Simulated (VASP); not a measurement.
## ZnAg: vibrations by perturbation theory with PBEsol

The system is ZnAg.

```
CELL_PARAMETERS angstrom
3.10051 0.00000 0.00000
0.00000 3.10051 0.00000
0.00000 0.00000 3.10051
ATOMIC_POSITIONS crystal
Zn 0.50000 0.50000 0.50000
Ag 0.00000 0.00000 0.00000
```

```
Program                : VASP 6.6.1
Task                   : vibrations by perturbation theory
Functional             : PBEsol
Potentials or basis    : VASP PAW PBE potentials, release 64 (Zn, Ag)
Cutoff                 : 520 eV
k mesh                 : 14 × 14 × 14
Occupations            : fermi-dirac, width 0.15 eV
Spin                   : no spin polarisation
Dipole correction      : no
Further INCAR settings : ALGO = Normal; EDIFF = 1e-08; IBRION = 8; NSW = 1
```

The highest phonon frequency at Γ is 169 cm⁻¹.

Phonon frequencies in cm⁻¹ (negative: imaginary):
```csv
q point,frequencies
"(0.000, 0.000, 0.000)",-1 -1 -1 169 169 169
```

Run time: 100 s on 1 thread of Intel(R) Xeon(R) 6975P-C (Granite Rapids), on a shared host, peak memory 0.39 GiB.

Caveat: the cell stands under pressure or tension, which shifts response properties.
